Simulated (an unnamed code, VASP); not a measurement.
**Two plane-wave programs on Zr4ScO**

```
Zr Sc O
1.0
     0.00000    3.79551    3.79551
     3.79551    0.00000    3.79551
     3.79551    3.79551    0.00000
Zr Sc O
4 1 1
Cartesian
  4.4767 4.4767 4.4767
  3.1144 3.1144 4.4767
  3.1144 4.4767 3.1144
  4.4767 3.1144 3.1144
  1.8978 1.8978 1.8978
  5.6933 5.6933 5.6933
```

Alike in both runs: task single point; functional PBE; k mesh 4 × 4 × 4; occupations gaussian, width 0.1 eV; no spin polarisation.

```csv
,VASP,unnamed code
version,VASP 6.6.1,unnamed code
potentials or method,"VASP PAW PBE potentials, release 64 (Zr_sv, Sc_sv, O)","scalar-relativistic, plane waves, PAW"
plane-wave cutoff (eV),600,420
valence electrons in the cell,65,65
```

The unnamed code gave:

* gap on the k mesh at the Fermi level (eV): none
* rms of the force components (eV/Å): 20.775

**Question.** Estimate VASP's values.

**Answer.** gap on the k mesh at the Fermi level (eV): none; rms of the force components (eV/Å): 21.653.

Atom by atom the forces differ by 0.878 eV/Å (rms over components). A gap of «none» marks a metal or a gap that the smearing closes. With one functional, cell and mesh, what is left measures potentials, basis and numerics.

How long it took:

- unnamed code: 3.1 s of wall time on 1 thread of an Intel Xeon 6975P-C (Granite Rapids), started by `dft run input.yaml --threads 1 --pin off --max-ram 2560MiB --backend cpu --events-out ev --progress --plain --runs-dir out`.

Each run was timed once on a shared host, so it is rough. A time includes anything else that the run computed. The unnamed code was a development build.
